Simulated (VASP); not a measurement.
A run of VASP 6.6.1 is set up as follows.

The input INCAR:

```
SYSTEM = CrGe4Mo
ALGO     = Normal         ! electronic algorithm
EDIFF    = 1E-6           ! SCF threshold, eV
ENCUT    = 520            ! plane-wave cutoff, eV
GGA      = PE             ! functional
ISIF     = 2              ! what is computed and relaxed
ISMEAR   = 0              ! smearing method
LASPH    = .TRUE.         ! aspherical terms in the spheres
LCHARG   = .TRUE.         ! write CHGCAR
LELF     = .TRUE.         ! ELF
LREAL    = .FALSE.        ! projectors in reciprocal space
LVHAR    = .TRUE.       
LWAVE    = .FALSE.        ! write WAVECAR
NBANDS   = 50             ! bands
NELM     = 60             ! most SCF steps
PREC     = Accurate       ! precision mode
SIGMA    = 0.1            ! smearing width, eV
```

File KPOINTS:

```
k-points
0
G
  12 12 6
  0 0 0
```

POSCAR

```
CrGe4Mo
1.0
    3.1870823410      0.0000000000      0.0000000000
    0.0000000000      3.1870823410      0.0000000000
    0.0000000000      0.0000000000      7.9238080858
Cr Ge Mo
1 4 1
Direct
    0.0000000000      0.0000000000      0.0000000000
    0.0000000000      0.0000000000      0.6686031286
    0.5000000000      0.5000000000      0.1567098898
    0.0000000000      0.0000000000      0.3313968714
    0.5000000000      0.5000000000      0.8432901102
    0.5000000000      0.5000000000      0.5000000000
```

Potentials or basis: VASP PAW PBE potentials, release 64 (Cr_pv, Ge_d, Mo_sv).

Launch:

```sh
$ cat potpaw_PBE.64/Cr_pv/POTCAR potpaw_PBE.64/Ge_d/POTCAR potpaw_PBE.64/Mo_sv/POTCAR > POTCAR
$ mpirun -np 1 vasp_std > vasp.out
```

Question: Estimate the largest force.

Answer: 0.014 eV/Å.

Question: Estimate the pressure.

Answer: 18.2 GPa.

Question: Predict the band gap on the k mesh.

Answer: Zero (bands 41 and 42 overlap by 0.89 eV).

Forces on the atoms (eV/Å):
```
Cr   0.000  0.000  0.000
Ge   0.000  0.000  0.014
Ge   0.000  0.000 -0.007
Ge   0.000  0.000 -0.014
Ge   0.000  0.000  0.007
Mo   0.000  0.000  0.000
```

Caveat: the cell stands under pressure; the run has no spin polarisation. Spin polarisation is off, so any magnetic state and its effect on volume and gap are missing.

Time and hardware: the PBE single point behind this (6 atoms in its input) took 6.3 min of wall time on one MPI rank of Intel Xeon Platinum 8259CL (Skylake/Cascade Lake). The host was shared, so the time is rough.
